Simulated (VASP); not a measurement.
A run of VASP 6.6.1 is set up as follows.

Contents of INCAR:

```
  PREC = Accurate
  ENCUT = 520
  EDIFF = 1E-6
  ISMEAR = 0
  SIGMA = 0.1
  LREAL = F
  LASPH = T
  NELM = 100
  ALGO = Normal
  ISIF = 2
  LWAVE = F
  LCHARG = F
  GGA = PE
  NBANDS = 26
```

The input KPOINTS:

```
Automatic mesh
0
Gamma
  14 8 4
```

POSCAR

```
C
1.0
    2.3925731495      0.0000000000      0.0000000000
    0.0000000000      4.1439072998      0.0000000000
    0.0000000000      0.0000000000      8.6767884550
C
8
Direct
    0.5000000000      0.4166128482      0.7499288008
    0.5000000000      0.9166128482      0.2500711992
    0.5000000000      0.5833871518      0.2500711992
    0.5000000000      0.0833871518      0.7499288008
    0.0000000000      0.9166128482      0.7499288008
    0.0000000000      0.4166128482      0.2500711992
    0.0000000000      0.0833871518      0.2500711992
    0.0000000000      0.5833871518      0.7499288008
```

Potentials or basis: VASP PAW PBE potentials, release 64 (C).

Run with:

```console
$ cat potpaw_PBE.64/C/POTCAR > POTCAR
$ mpirun -np 1 vasp_std > vasp.out
```

**Question.** Estimate the pressure.

**Answer.** 22.5 GPa.

Stress tensor (GPa, compression positive):
```
33.98  0.00  0.00
 0.00 33.64  0.00
 0.00  0.00 -0.06
```

Caveat: the cell differs from its parent crystal (biaxial strain in the a-b plane: -3.0 %); the stress differs along the axes, from -0 to 34 GPa; this functional lacks dispersion, which binds layers or chains, so the pressure and a relaxed spacing across them are unreliable.

The PBE single point behind this (8 atoms in its input) took 5.1 min (wall time) on one MPI rank of virtual AMD Turin. The host was shared with other jobs, which can slow a run.
